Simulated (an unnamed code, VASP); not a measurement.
**Te2Mo: VASP beside the unnamed code**

```
Te Mo
1.0
     3.51820    0.00000    0.00000
    -1.75910    3.04685    0.00000
     0.00000    0.00000   13.97360
Te Mo
4 2
Direct
  0.33333 0.66667 0.62100
  0.66667 0.33333 0.12100
  0.33333 0.66667 0.87900
  0.66667 0.33333 0.37900
  0.33333 0.66667 0.25000
  0.66667 0.33333 0.75000
```

Alike in both runs: task relaxation of cell and atoms; functional PBE; dispersion D4; k mesh 9 × 9 × 2; occupations gaussian, width 0.02 eV; no spin polarisation.

|  | VASP | unnamed code |
| --- | --- | --- |
| version | VASP 6.6.1 | unnamed code |
| potentials or method | VASP PAW PBE potentials, release 64 (Te, Mo_sv) | scalar-relativistic, plane waves, PAW |
| plane-wave cutoff (eV) | 600 | 420 |
| valence electrons in the cell | 52 | 92 |

The unnamed code gave:

| Property | Result |
| --- | --- |
| gap on the k mesh at the Fermi level, each at its own relaxed structure (eV) | 0.69 |
| relaxed volume (Å³/atom) | 24.30 |
| relaxed length of the cell vector where the two differ most in proportion (Å) | 3.501 |

Q: Estimate VASP's values.

A: gap on the k mesh at the Fermi level, each at its own relaxed structure (eV): 0.68; relaxed volume (Å³/atom): 24.28; relaxed length of the cell vector where the two differ most in proportion (Å): 3.500.

VASP's potentials hold 52 valence electrons a cell and the unnamed code's 92, so a difference there can come from the potentials and not from the codes.

Spin-orbit coupling is off throughout.

Run times:

|  | VASP | unnamed code |
| --- | --- | --- |
| wall time | not given | 50 s |
| run on | 1 core | 2 threads |
| processor | AMD EPYC 7R13 (Zen 3) | Arm Neoverse V1 |
| launch command | `mpirun -np 1 vasp_std > vasp.out` | `dft run input.yaml --threads 2 --pin off --max-ram 5120MiB --backend cpu --events-out ev --progress --plain --runs-dir out` |

Each run was timed once on a shared host, so it is rough. The unnamed code's time covers its whole relaxation, of 7 steps. The unnamed code was a development build. These times show the scale of the cost.
